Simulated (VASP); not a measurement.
Input of a VASP 6.6.1 run:

The input INCAR:

```
SYSTEM = Hf8HO16
PREC = Accurate
ENCUT = 520
EDIFF = 1E-6
ISMEAR = -1
SIGMA = 0.01
LREAL = .False.
LASPH = .True.
NELM = 200
ALGO = Normal
ISIF = 2
LWAVE = .False.
LCHARG = .False.
ISPIN = 2
MAGMOM = 0.05 0.05 0.02 0.1 0.07 0.1 0.17 0.03 0 0.01 0 0.01 0.03 0.01 0.04 0 0.01 0.01 0.02 0.01 -0.01 0 0 0 0
LORBIT = 11
NUPDOWN = 2.0
LMAXMIX = 4
GGA = PE
NBANDS = 110
NELECT = 178.0
GGA_COMPAT = .False.
```

KPOINTS

```
Automatic mesh
0
Gamma
  1 1 1
  0 0 0
```

The input POSCAR:

```
Hf8HO16
1.0
   -0.8929106187      5.2124939765      5.2775973300
    4.2687115496      0.0000000000      5.2725637241
    5.1616221682      5.2124939765     -0.0050336059
Hf O H
8 16 1
Direct
    0.4386497680      0.2647325466      0.0206549638
    0.9413523101      0.7638088916      0.5107472112
   -0.0012571872      0.7790509765      0.9487643048
    0.5049115086      0.2627458056      0.4603633868
    0.0650348605      0.2294738076      0.4933990801
    0.5529660326      0.7320627146      0.9770276966
    0.4735497228      0.7196328046      0.5906471815
    0.9845445585      0.2133957871      0.0624533536
    0.1306584529      0.8421415255      0.6126297730
    0.6160032056      0.3517000673      0.1236173089
    0.0976915022      0.4127631277      0.1408805703
    0.6034695671      0.9107576936      0.6487509148
    0.3259961907      0.6787114806      0.9162447057
    0.8561257999      0.1557268788      0.4032398921
    0.3993451890      0.0763194766      0.3539693635
    0.8915767329      0.5789994270      0.8661220202
    0.2966219526      0.0281192100      0.0428169961
    0.8067004993      0.5421132854      0.5174278073
    0.0067836897      0.1374641678      0.8138770558
    0.5642490726      0.6176333698      0.3079687607
    0.1996903847      0.4754065700      0.4533445677
    0.6868781708      0.9690496874      0.9582958419
    0.4458840794      0.3851249160      0.7039393750
    0.9421258229      0.8858885462      0.1993006606
    0.7114428512      0.5549944405      0.3170516706
```

Potentials or basis: VASP PAW PBE potentials, release 64 (Hf_pv, O, H).

The run is started by

```bash
$ cat potpaw_PBE.64/Hf_pv/POTCAR potpaw_PBE.64/O/POTCAR potpaw_PBE.64/H/POTCAR > POTCAR
$ mpirun -np 1 vasp_gam > vasp.out
```

Predict the largest force.

0.571 eV/Å.

Forces in eV/Å, atoms in the order of the input:
```
Hf   0.024 -0.025  0.311
Hf   0.012 -0.080 -0.148
Hf  -0.270  0.067  0.197
Hf   0.053 -0.147  0.022
Hf   0.206  0.413  0.032
Hf  -0.346  0.153  0.139
Hf   0.487  0.272 -0.122
Hf   0.039  0.112 -0.055
O    0.024 -0.007  0.127
O    0.060  0.056  0.006
O   -0.062  0.159  0.064
O   -0.360 -0.025 -0.145
O    0.102 -0.137  0.073
O   -0.110 -0.171  0.015
O    0.040 -0.131 -0.166
O    0.255 -0.267  0.061
O    0.086  0.016 -0.135
O    0.008 -0.051 -0.045
O   -0.186 -0.240  0.184
O   -0.048 -0.160  0.013
O   -0.108 -0.062  0.119
O   -0.076 -0.088  0.003
O    0.028  0.092 -0.269
O    0.172  0.135 -0.294
H   -0.031  0.113  0.014
```

Caveat: the k points lie up to 1.11 Å⁻¹ apart, too coarse for converged energies, forces and pressures; the cell carries a net charge on a neutralising background, which shifts energy and pressure; the moment is held away from its start; the total moment is fixed, so each spin has its own Fermi level and the state may be an excited one.

Cost: the PBE single point behind this (25 atoms in its input) took 3.8 min on one MPI rank of Intel Xeon 8481C. The host was shared with other jobs, which can slow a run.
